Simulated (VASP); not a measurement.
# HC5 in VASP: single point with PBE

Aim: the single point of HC5 with PBE.

All numbers are computed with VASP 6.6.1; they aren't measurements. Logs are shortened: lines on timing, memory, paths and dates and some standing lists are left out, and cuts for length are marked.

### Step 1. The cell of the first run

The cell holds a slab with vacuum, 12 atoms: a = 2.526 Å, b = 2.526 Å, c = 25.044 Å, α = 90.00°, β = 90.00°, γ = 120.00°.

### Step 2. Single point, PBE

Contents of INCAR:

```
ALGO = Normal
DIPOL = 0.5 0.5 0.500
EDIFF = 1E-6
ENCUT = 520
GGA = PE
GGA_COMPAT = False
IDIPOL = 3
ISIF = 2
ISMEAR = 0
LASPH = True
LCHARG = True
LDIPOL = True
LELF = True
LREAL = False
LVACPOTAV = True
LVHAR = True
LWAVE = False
NBANDS = 33
NELM = 120
NELMDL = -8
PREC = Accurate
SIGMA = 0.03
```

Contents of KPOINTS:

```
k-points
0
Gamma
  12 12 1
```

Contents of POSCAR:

```
HC5
1.0
    2.5255209497      0.0000000000      0.0000000000
   -1.2627605250      2.1871653648      0.0000000000
    0.0000000000      0.0000000000     25.0438272256
C H
10 2
Direct
    1.0000000000      0.0000000000      0.3250301931
    0.6666670000      0.3333330000      0.3456172328
    0.6666670000      0.3333330000      0.4073703397
    0.3333330000      0.6666670000      0.4279533733
    0.3333330000      0.6666670000      0.4897104862
    0.0000000000      0.0000000000      0.5102935198
    0.0000000000      0.0000000000      0.5720466267
    0.6666670000      0.3333330000      0.5926336664
    0.6666670000      0.3333330000      0.6543867732
    0.3333330000      0.6666670000      0.6749698069
    0.3333330000      0.6666670000      0.7204900059
    1.0000000000      0.0000000000      0.2795099941
```

Potentials or basis: VASP PAW PBE potentials, release 64 (C, H).

Run with:

```sh
$ cat potpaw_PBE.64/C/POTCAR potpaw_PBE.64/H/POTCAR > POTCAR
$ mpirun -np 1 vasp_std > vasp.out
```

OUTCAR:

```text
EDIFF = 1E-6
   ENCUT = 520
   GGA = PE
   ISIF = 2
   ISMEAR = 0
   LASPH = True
   LREAL = False
   NELM = 120
   NELMDL = -8
   PREC = Accurate

 ion  position               nearest neighbor table
   1  0.000  0.000  0.325-  12 1.14   2 1.55   2 1.55   2 1.55
   2  0.667  0.333  0.346-   3 1.55   1 1.55   1 1.55   1 1.55
   3  0.667  0.333  0.407-   2 1.55   4 1.55   4 1.55   4 1.55
   4  0.333  0.667  0.428-   3 1.55   3 1.55   3 1.55   5 1.55
   5  0.333  0.667  0.490-   6 1.55   6 1.55   6 1.55   4 1.55
   6  0.000  0.000  0.510-   7 1.55   5 1.55   5 1.55   5 1.55
   7  0.000  0.000  0.572-   6 1.55   8 1.55   8 1.55   8 1.55
   8  0.667  0.333  0.593-   9 1.55   7 1.55   7 1.55   7 1.55
   9  0.667  0.333  0.654-   8 1.55  10 1.55  10 1.55  10 1.55
  10  0.333  0.667  0.675-  11 1.14   9 1.55   9 1.55   9 1.55
  11  0.333  0.667  0.720-  10 1.14
  12  0.000  0.000  0.280-   1 1.14

  LATTYP: Found a hexagonal cell.
 ALAT       =     2.5255209497
 C/A-ratio  =     9.9163015173

  Lattice vectors:

 A1 = (   2.5255209497,   0.0000000000,   0.0000000000)
 A2 = (  -1.2627605250,   2.1871653648,   0.0000000000)
 A3 = (   0.0000000000,   0.0000000000,  25.0438272256)

Analysis of symmetry for initial positions (statically):
=====================================================================
 Subroutine PRICEL returns:
 Original cell was already a primitive cell.

 Routine SETGRP: Setting up the symmetry group for a
 hexagonal supercell.

 Subroutine GETGRP returns: Found 12 space group operations
 (whereof  6 operations were pure point group operations)
 out of a pool of 24 trial point group operations.

The static configuration has the point symmetry C_3v.
 The point group associated with its full space group is D_3d.

Analysis of symmetry for dynamics (positions and initial velocities):
=====================================================================
 Subroutine PRICEL returns:
 Original cell was already a primitive cell.

 Routine SETGRP: Setting up the symmetry group for a
 hexagonal supercell.

 Subroutine GETGRP returns: Found 12 space group operations
 (whereof  6 operations were pure point group operations)
 out of a pool of 24 trial point group operations.

The dynamic configuration has the point symmetry C_3v.
 The point group associated with its full space group is D_3d.

 Subroutine INISYM returns: Found 12 space group operations
 (whereof  6 operations are pure point group operations),
 and found     1 'primitive' translations

----------------------------------------------------------------------------------------

                                     Primitive cell

  volume of cell :     138.3354

  direct lattice vectors                    reciprocal lattice vectors
     2.525520950  0.000000000  0.000000000     0.395957911  0.228606409  0.000000000
    -1.262760525  2.187165365  0.000000000     0.000000000  0.457212800  0.000000000
     0.000000000  0.000000000 25.043827226     0.000000000  0.000000000  0.039929999

  length of vectors
     2.525520950  2.525521031 25.043827226     0.457212814  0.457212800  0.039929999

  position of ions in fractional coordinates (direct lattice)
     0.000000000  0.000000000  0.325030193
     0.666667000  0.333333000  0.345617233
     0.666667000  0.333333000  0.407370340
     0.333333000  0.666667000  0.427953373
     0.333333000  0.666667000  0.489710486
     0.000000000  0.000000000  0.510293520
     0.000000000  0.000000000  0.572046627
     0.666667000  0.333333000  0.592633666
     0.666667000  0.333333000  0.654386773
     0.333333000  0.666667000  0.674969807
     0.333333000  0.666667000  0.720490006
     0.000000000  0.000000000  0.279509994

  ion indices of the primitive-cell ions
   primitive index   ion index
                 1           1
                 2           2
                 3           3
                 4           4
                 5           5
                 6           6
                 7           7
                 8           8
                 9           9
                10          10
                11          11
                12          12

----------------------------------------------------------------------------------------

 KPOINTS: k-points

Automatic generation of k-mesh.
 Grid dimensions read from file:
 generate k-points for:   12   12    1

 Generating k-lattice:

  Cartesian coordinates                     Fractional coordinates (reciprocal lattice)
     0.032996493  0.019050534  0.000000000     0.083333333  0.000000000  0.000000000
     0.000000000  0.038101067  0.000000000     0.000000000  0.083333333  0.000000000
     0.000000000  0.000000000  0.039929999     0.000000000  0.000000000  1.000000000

  Length of vectors
     0.038101068  0.038101067  0.039929999

  Shift w.r.t. Gamma in fractional coordinates (k-lattice)
     0.000000000  0.000000000  0.000000000

 Subroutine IBZKPT returns following result:
 ===========================================

 Found     19 irreducible k-points:

 Following reciprocal coordinates:
            Coordinates               Weight
  0.000000  0.000000  0.000000      1.000000
  0.083333  0.000000  0.000000      6.000000
  0.166667 -0.000000  0.000000      6.000000
  0.250000 -0.000000  0.000000      6.000000
  0.333333 -0.000000  0.000000      6.000000
  0.416667  0.000000  0.000000      6.000000
[... 11 lines left out ...]
  0.333333  0.250000  0.000000     12.000000
  0.333333  0.333333  0.000000      2.000000
   k-points           NKPTS =     19   k-points in BZ     NKDIM =     19   number of bands    NBANDS=     33
   number of dos      NEDOS =    301   number of ions     NIONS =     12
   total plane-waves  NPLWV =  76800
   dimension x,y,z NGX =    20 NGY =   20 NGZ =  192
   dimension x,y,z NGXF=    40 NGYF=   40 NGZF=  384
   ions per type =              10   2
   NGX,Y,Z   is equivalent  to a cutoff of  13.17, 13.17, 12.75 a.u.
   NGXF,Y,Z  is equivalent  to a cutoff of  26.33, 26.33, 25.49 a.u.
 SYSTEM =  unknown system
   PREC   = accura    normal or accurate (medium, high low for compatibility)
   ISTART =      0    job   : 0-new  1-cont  2-samecut
   ICHARG =      2    charge: 1-file 2-atom 10-const
   ISPIN  =      1    spin polarized calculation?
   LNONCOLLINEAR =      F non collinear calculations
   LSORBIT =      F    spin-orbit coupling
   LASPH  =      T    aspherical Exc in radial PAW
   ENCUT  =  520.0 eV  38.22 Ry    6.18 a.u.   4.70  4.70 46.56*2*pi/ulx,y,z
   NELM   =    120;   NELMIN=  2; NELMDL= -8     # of ELM steps
   EDIFF  = 0.1E-05   stopping-criterion for ELM
   LREAL  =      F    real-space projection
   EDIFFG = 0.1E-04   stopping-criterion for IOM
   NSW    =      0    number of steps for IOM
   IBRION =     -1    ionic relax: 0-MD 1-quasi-New 2-CG
   NFREE  =      0    steps in history (QN), initial steepest desc. (CG)
   ISIF   =      2    stress and relaxation
   ISYM   =      2    0-nonsym 1-usesym 2-fastsym
   POTIM  = 0.5000    time-step for ionic-motion
   TEBEG  =    0.0;   TEEND  =   0.0 temperature during run
   PSTRESS=    0.0 pullay stress
   NELECT =      42.0000    total number of electrons
   NUPDOWN=      -1.0000    fix difference up-down
   EMIN   =  10.00;   EMAX   =-10.00  energy-range for DOS
   EFERMI =   0.00;   METHOD = LEGACY
   ISMEAR =     0;   SIGMA  =   0.03  broadening in eV -4-tet -1-fermi 0-gaus
   EFERMI_NEDOS =   21; number of points for ismear=-14 and -15
   IALGO  =     38    algorithm
   IMIX   =      4    mixing-type and parameters
     AMIX     =   0.40;   BMIX     =  1.00
     AMIX_MAG =   1.60;   BMIX_MAG =  1.00
  volume/ion in A,a.u.               =      11.53        77.79
  Fermi-wavevector in a.u.,A,eV,Ry     =   1.100306  2.079277 16.472211  1.210673
  Thomas-Fermi vector in A             =   2.236715
   LORBIT       =      0    0 simple, 1 ext, 2 COOP (PROOUT), +10 PAW based schemes
   GGA     = PE    functional components
   LHFCALC =     F    Hartree Fock is set to
   AEXX    =    0.0000 exact exchange contribution
   IVDW    =     0    specifies the selected vdW correction
   LEPSILON=     F    determine dielectric tensor
   LRPA    =     F    only Hartree local field effects (RPA)
 non-spin polarized calculation
 Gauss-broadening in eV      SIGMA  =   0.03
  energy-cutoff  :      520.00
  volume of cell :      138.34
 maximum number of plane-waves:      3777
 NGX is ok and might be reduce to    20

 number of electron      42.0000001 magnetization

 dipolmoment           0.000000      0.000000     -0.001174 electrons x Angstroem

 Free energy of the ion-electron system (eV)
  ---------------------------------------------------
  ext. energy  EPLUGINS =         0.00000000
  ---------------------------------------------------
  free energy    TOTEN  =       -98.31928904 eV

  energy without entropy =      -98.31928904  energy(sigma->0) =      -98.31928904

 E-fermi :   2.0973     XC(G=0):  -6.5812

 val. band max:        1.9738906741   @ k =   0.0000   0.0000   0.0000
 cond. band min:       4.6668748623   @ k =   0.0000   0.0000   0.0000
 fundamental gap:      2.6929841882
 Fermi energy:         2.0972587219

 k-point     1 :       0.0000    0.0000    0.0000
  band No.  band energies     occupation
      1     -19.0114      2.00000
      2     -18.3133      2.00000
      3     -17.2306      2.00000
      4     -15.8344      2.00000
      5     -14.3272      2.00000
      6     -10.4937      2.00000
[... 25 lines left out ...]
     32       9.7099      0.00000
     33       9.9154      0.00000
[... 617 lines left out ...]
      3     -11.6939      2.00000
      4     -11.6112      2.00000
      5     -10.2402      2.00000
      6     -10.2080      2.00000
[... 25 lines left out ...]
     32      13.4854      0.00000
     33      14.1479      0.00000

------------------------ aborting loop because EDIFF is reached ----------------------------------------

  FORCE on cell =-STRESS in cart. coord.  units (eV):
  Direction    XX          YY          ZZ          XY          YZ          ZX
  --------------------------------------------------------------------------------------
  -------------------------------------------------------------------------------------
  Total        0.3031322      0.3031322     -2.9655559     -0.0000000      0.0000000      0.0000000
  in kB        3.5108266      3.5108268    -34.3465721     -0.0000001      0.0000000      0.0000000
  external PRESSURE =      -9.1083062 kB  Pullay stress =       0.0000000 kB

 VOLUME and BASIS-vectors are now :
 -----------------------------------------------------------------------------
  energy-cutoff  :      520.00
  volume of cell :      138.34
      direct lattice vectors                 reciprocal lattice vectors
     2.525520950  0.000000000  0.000000000     0.395957911  0.228606409  0.000000000
    -1.262760525  2.187165365  0.000000000     0.000000000  0.457212800  0.000000000
     0.000000000  0.000000000 25.043827226     0.000000000  0.000000000  0.039929999

 POSITION                                       TOTAL-FORCE (eV/Angst)
 -----------------------------------------------------------------------------------
      0.00000      0.00000      8.14000         0.000000     -0.000000      0.100616
      1.26276      0.72905      8.65558         0.000000     -0.000000     -1.006913
      1.26276      0.72905     10.20211         0.000000     -0.000000      0.017505
     -0.00000      1.45811     10.71759         0.000000     -0.000000     -0.023697
     -0.00000      1.45811     12.26422         0.000000     -0.000000      0.004990
      0.00000      0.00000     12.77970        -0.000000      0.000000     -0.004990
      0.00000      0.00000     14.32624        -0.000000      0.000000      0.023697
      1.26276      0.72905     14.84182        -0.000000      0.000000     -0.017505
      1.26276      0.72905     16.38835        -0.000000     -0.000000      1.006913
     -0.00000      1.45811     16.90383        -0.000000     -0.000000     -0.100616
     -0.00000      1.45811     18.04383         0.000000      0.000000     -0.884119
      0.00000      0.00000      7.00000         0.000000     -0.000000      0.884119
 -----------------------------------------------------------------------------------
    total drift:                               -0.000225      0.000130     -0.223440

  FREE ENERGIE OF THE ION-ELECTRON SYSTEM (eV)
  ---------------------------------------------------
  free  energy   TOTEN  =       -98.3192890393 eV

  energy  without entropy=      -98.3192890392  energy(sigma->0) =      -98.31928904

 vacuum level on the upper side and lower side of the slab         5.532         5.570
```

Run time: 3 min. Hardware: 1 thread of Intel Xeon (Emerald Rapids), shared host; peak memory 0.28 GiB.

What came out:

```
Free energy            : -98.3193 eV
Largest force          : 1.007 eV/Å
Band gap on the k mesh : 2.69 eV
```

Forces in eV/Å, atoms in the order of the input:
```
C    0.000  0.000  0.101
C    0.000  0.000 -1.007
C    0.000  0.000  0.018
C    0.000  0.000 -0.024
C    0.000  0.000  0.005
C    0.000  0.000 -0.005
C    0.000  0.000  0.024
C    0.000  0.000 -0.018
C    0.000  0.000  1.007
C    0.000  0.000 -0.101
H    0.000  0.000 -0.884
H    0.000  0.000  0.884
```
